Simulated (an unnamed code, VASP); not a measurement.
**One calculation of AgCl, two programs**

```xyz
8
Lattice="6.0587 0.0000 0.0000 0.0000 -6.0587 0.0000 0.0000 0.0000 -6.0587" Properties=species:S:1:pos:R:3 pbc="T T T"
Ag    0.0000    0.0000    0.0000
Ag    3.0293   -3.0293    0.0000
Ag    3.0293    0.0000   -3.0293
Ag    0.0000   -3.0293   -3.0293
Cl    4.5440   -4.5440   -4.5440
Cl    1.5147   -1.5147   -4.5440
Cl    1.5147   -4.5440   -1.5147
Cl    4.5440   -1.5147   -1.5147
```

Alike in both runs: functional PBE; k mesh 6 × 6 × 6; occupations gaussian, width 0.02 eV; no spin polarisation.

The unnamed code relaxed the structure, and its values are those at the end. VASP's run is a single point on that final structure, the one shown.

|  | VASP | unnamed code |
| --- | --- | --- |
| version | VASP 6.6.1 | unnamed code |
| potentials or method | VASP PAW PBE potentials, release 64 (Ag, Cl) | scalar-relativistic, plane waves, PAW |
| plane-wave cutoff (eV) | 500 | 420 |
| valence electrons in the cell | 72 | 104 |

The unnamed code gave:

- gap on the k mesh at the Fermi level (eV): 1.29
- least direct gap on the mesh (eV): 1.29
- pressure (GPa): 0.0

**Question.** What did VASP give for the same quantities?

**Answer.** gap on the k mesh at the Fermi level (eV): 1.29; least direct gap on the mesh (eV): 1.29; pressure (GPa): -0.1.

With one functional, cell and mesh, what is left measures potentials, basis and numerics. VASP's potentials hold 72 valence electrons a cell and the unnamed code's 104, so a difference there can come from the potentials and not from the codes.

Cost of the runs:

|  | unnamed code | VASP |
| --- | --- | --- |
| wall time | 92 s | not given |
| run on | 1 thread | 1 core |
| processor | Arm Neoverse N1 | Intel Xeon Platinum 8375C (Ice Lake) |
| launch command | `dft run input.yaml --threads 1 --pin off --max-ram 2560MiB --backend cpu --events-out ev --progress --plain --runs-dir out` | `mpirun -np 1 vasp_std > vasp.out` |

Each run was timed once on a host shared with other jobs, which can slow it. The unnamed code's time covers its whole relaxation, of 2 steps. The unnamed code was a development build.
